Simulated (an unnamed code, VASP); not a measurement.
## Mg: VASP beside the unnamed code

```
CELL_PARAMETERS angstrom
0.00000 2.21647 2.21647
2.21647 0.00000 2.21647
2.21647 2.21647 0.00000
ATOMIC_POSITIONS crystal
Mg 0.00000 0.00000 0.00000
```

Change from the starting cell: volume scaled by 1, crystal datasets.

Alike in both runs: task single point; functional LDA; k mesh 16 × 16 × 16; occupations fermi-dirac, width 0.05 eV; no spin polarisation.

|  | VASP | unnamed code |
| --- | --- | --- |
| version | VASP 6.6.1 | unnamed code |
| potentials or method | VASP PAW LDA potentials, release 64 (Mg), cutoff 600 eV | all-electron PAW with datasets made for the crystal, scalar-relativistic |

|  | VASP | unnamed code | unnamed code less VASP |
| --- | --- | --- | --- |
| pressure (GPa) | -0.3 | 0.0 | +0.35 |

LDA's correlation is that of Perdew and Zunger in VASP and of Perdew and Wang (1992) in the unnamed code. The unnamed code ran all-electron here, and VASP with PAW potentials.

Cost of the runs:

- unnamed code: 1.6 s of wall time on 1 thread of an Arm Neoverse V2, started by `dft run input.yaml --threads 1 --pin off --max-ram 2048MiB --backend cpu --events-out ev --progress --plain --runs-dir out`.

Each time is that of a single run on a shared host, so it is rough. A time includes anything else that the run computed. The unnamed code was a development build. These times show the scale of the cost.
